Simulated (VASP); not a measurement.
# Yb (Im-3m) in VASP: a series of runs, part 2 of 2

VASP 6.6.1. The steps go on from the part before.

## (4) Single point, PBEsol, collinear spin, ferromagnetic start (41.43 Å³/atom)

This run uses another cell than the first one, of 41.43 Å³/atom.

Input file INCAR:

```
PREC = Accurate
ENCUT = 520
EDIFF = 1E-6
ISMEAR = -1
SIGMA = 0.05
LREAL = F
LASPH = T
NELM = 150
ALGO = Normal
ISIF = 2
LWAVE = F
LCHARG = F
ISPIN = 2
MAGMOM = 1
LORBIT = 11
LMAXMIX = 6
GGA = PS
NBANDS = 22
```

Input file KPOINTS:

```
Automatic mesh
0
Gamma
  9 9 9
```

Input file POSCAR:

```
Yb
1.0
   -2.1797952336      2.1797952336      2.1797952336
    2.1797952336     -2.1797952336      2.1797952336
    2.1797952336      2.1797952336     -2.1797952336
Yb
1
Direct
    0.0000000000      0.0000000000      0.0000000000
```

Potentials or basis: VASP PAW PBE potentials, release 64 (Yb).

Started as:

```bash
$ cat potpaw_PBE.64/Yb/POTCAR > POTCAR
$ mpirun -np 1 vasp_std > vasp.out
```

OUTCAR:

```text
PREC = Accurate
   ENCUT = 520
   EDIFF = 1E-6
   ISMEAR = -1
   LREAL = F
   LASPH = T
   NELM = 150
   ISIF = 2
   ISPIN = 2
   LORBIT = 11
   GGA = PS

 ion  position               nearest neighbor table
   1  0.000  0.000  0.000-

  LATTYP: Found a body centered cubic cell.
 ALAT       =     4.3595904672

  Lattice vectors:

 A1 = (  -2.1797952336,   2.1797952336,   2.1797952336)
 A2 = (   2.1797952336,  -2.1797952336,   2.1797952336)
 A3 = (   2.1797952336,   2.1797952336,  -2.1797952336)

Analysis of symmetry for initial positions (statically):
=====================================================================
 Subroutine PRICEL returns:
 Original cell was already a primitive cell.

 Routine SETGRP: Setting up the symmetry group for a
 body centered cubic supercell.

 Subroutine GETGRP returns: Found 48 space group operations
 (whereof 48 operations were pure point group operations)
 out of a pool of 48 trial point group operations.

The static configuration has the point symmetry O_h .

Analysis of symmetry for dynamics (positions and initial velocities):
[... 783 lines left out ...]
 spin component 2

 k-point     1 :       0.0000    0.0000    0.0000
  band No.  band energies     occupation
      1     -50.8126      1.00000
      2     -23.0632      1.00000
      3     -23.0632      1.00000
      4     -23.0632      1.00000
      5      -3.8152      1.00000
      6       0.6390      0.99969
[... 589 lines left out ...]
     21      14.2527      0.00000
     22      15.5250      0.00000

 [... further k-points ...]

------------------------ aborting loop because EDIFF is reached ----------------------------------------

  FORCE on cell =-STRESS in cart. coord.  units (eV):
  Direction    XX          YY          ZZ          XY          YZ          ZX
  --------------------------------------------------------------------------------------
  -------------------------------------------------------------------------------------
  Total       -0.7760575     -0.7760575     -0.7760575     -0.0000000     -0.0000000      0.0000000
  in kB      -30.0121715    -30.0121715    -30.0121715     -0.0000000     -0.0000000      0.0000000
  external PRESSURE =     -30.0121715 kB  Pullay stress =       0.0000000 kB

 VOLUME and BASIS-vectors are now :
 -----------------------------------------------------------------------------
  energy-cutoff  :      520.00
  volume of cell :       41.43
      direct lattice vectors                 reciprocal lattice vectors
    -2.179795234  2.179795234  2.179795234     0.000000000  0.229379344  0.229379344
     2.179795234 -2.179795234  2.179795234     0.229379344  0.000000000  0.229379344
     2.179795234  2.179795234 -2.179795234     0.229379344  0.229379344  0.000000000

 POSITION                                       TOTAL-FORCE (eV/Angst)
 -----------------------------------------------------------------------------------
      0.00000      0.00000      0.00000         0.000000     -0.000000      0.000000
 -----------------------------------------------------------------------------------
    total drift:                                0.000000     -0.000000      0.000000

  FREE ENERGIE OF THE ION-ELECTRON SYSTEM (eV)
  ---------------------------------------------------
  free  energy   TOTEN  =        -3.7920873088 eV

  energy  without entropy=       -3.7770307386  energy(sigma->0) =       -3.78455902

 total charge

# of ion       s       p       d       f       tot
--------------------------------------------------
    1        2.212   5.968   0.217  13.645  22.043

 magnetization (x)

# of ion       s       p       d       f       tot
--------------------------------------------------
    1       -0.000  -0.000  -0.000   0.001   0.001
```

OSZICAR:

```text
N       E                     dE             d eps       ncg     rms          rms(c)
DAV:   1     0.129273534865E+03    0.12927E+03   -0.79411E+03  4422   0.712E+03
DAV:   2     0.122775315488E+02   -0.11700E+03   -0.11185E+03  4356   0.715E+02
DAV:   3    -0.129067579961E+01   -0.13568E+02   -0.13386E+02  4332   0.101E+02
[... 44 lines left out ...]
DAV:  48    -0.379208874186E+01    0.24740E-05   -0.18394E-05  4216   0.138E-01    0.667E-02
DAV:  49    -0.379208617464E+01    0.25672E-05   -0.22553E-06  3164   0.825E-02    0.762E-02
DAV:  50    -0.379208760112E+01   -0.14265E-05   -0.33976E-07  2268   0.221E-02    0.557E-02
DAV:  51    -0.379208873841E+01   -0.11373E-05   -0.13389E-06  1864   0.581E-02    0.448E-02
DAV:  52    -0.379208772696E+01    0.10114E-05   -0.13731E-06  1908   0.537E-02    0.351E-02
DAV:  53    -0.379208730877E+01    0.41819E-06   -0.34635E-07  2010   0.182E-02
   1 F= -.37920873E+01 E0= -.37845590E+01  d E =-.150566E-01  mag=     0.0017
```

Run time: 5.8 min. Hardware: 1 thread of Oxide Virtual Turin-like, shared host; peak memory 0.18 GiB.

Results:

| Property | Result |
| --- | --- |
| Free energy | -3.7921 eV |
| Pressure | -3.0 GPa |
| Band gap on the k mesh | zero (filled and empty bands overlap) |
| Net moment | 0.00 μB per cell |
| Valence electrons inside the program's atomic spheres | Yb 22.04 |

Caveat: the cell stands under tension; the PAW data sets were made with another functional, which shifts forces and pressure a little; spin-orbit coupling is left out, which moves the levels of the heavy elements. The state reached can hang on the start; a lower one may exist.

## (5) Overview

| task | cell | cutoff (eV) | gap on the mesh (eV) | pressure (GPa) | moment (μB) |
| --- | --- | --- | --- | --- | --- |
| single point | a = 3.456 Å, angles 109.5°, 1 atom | 520 | none | -0.3 | 0.00 |
| relaxation of cell and atoms | relaxed from a = 3.726 Å, angles 109.5°, 1 atom | 600 | none | 0.0 | 0.00 |
| single point | a = 3.776 Å, angles 109.5°, 1 atom | 520 | none | -3.0 | 0.00 |

Alike in all rows: level PBEsol; potentials or basis VASP PAW PBE potentials, release 64 (Yb); spin collinear, ferromagnetic start; k mesh 9 × 9 × 9; smearing fermi-dirac 0.05 eV.

Caveats: the PAW data sets were made with another functional, which shifts forces and pressure a little; spin-orbit coupling is left out, which moves the levels of the heavy elements; the volume moved by over 15 % at a fixed basis, so the end points are rough (at least some runs); the cell stands under tension (at least some runs).

Absolute energies hang on the potentials; compare differences alone.
